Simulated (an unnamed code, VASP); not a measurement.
# SnSe in VASP and in the unnamed code

```xyz
8
Lattice="6.9205 0.0000 0.0000 0.0000 6.9205 0.0000 0.0000 0.0000 6.9205" Properties=species:S:1:pos:R:3 pbc="T T T"
Sn    6.0554    6.0554    6.0554
Sn    4.3253    0.8651    2.5952
Sn    0.8651    2.5952    4.3253
Sn    2.5952    4.3253    0.8651
Se    2.5952    2.5952    2.5952
Se    0.8651    4.3253    6.0554
Se    4.3253    6.0554    0.8651
Se    6.0554    0.8651    4.3253
```

Alike in both runs: task relaxation of cell and atoms; functional PBE; k mesh 4 × 4 × 4; occupations gaussian, width 0.1 eV; no spin polarisation.

|  | VASP | unnamed code |
| --- | --- | --- |
| version | VASP 6.6.1 | unnamed code |
| potentials or method | VASP PAW PBE potentials, release 64 (Sn_d, Se), cutoff 600 eV | scalar-relativistic, plane waves, PAW |
| valence electrons in the cell | 80 | 120 |

```tsv
	VASP	unnamed code	unnamed code less VASP
gap on the k mesh at the Fermi level, each at its own relaxed structure (eV)	0.17	0.17	+0.001
relaxed volume (Å³/atom)	60.23	60.18	-0.048
relaxed length of the cell vector where the two differ most in proportion (Å)	7.840	7.838	-0.0021
```

VASP's potentials hold 80 valence electrons a cell and the unnamed code's 120, so a difference there can come from the potentials and not from the codes.

Noted on VASP's run: the volume moved by over 15 %.

How long it took:

|  | VASP | unnamed code |
| --- | --- | --- |
| wall time | not given | 173 s |
| run on | 1 core | 1 thread |
| processor | Intel Xeon 8259CL | Arm Neoverse V2 |
| launch command | `mpirun -np 1 vasp_std > vasp.out` | `dft run input.yaml --threads 1 --pin off --max-ram 2560MiB --backend cpu --events-out ev --progress --plain --runs-dir out` |

Each time is that of a single run on a host shared with other jobs, which can slow it. The unnamed code's time covers its whole relaxation, of 7 steps. The unnamed code was a development build. These times show the scale of the cost.
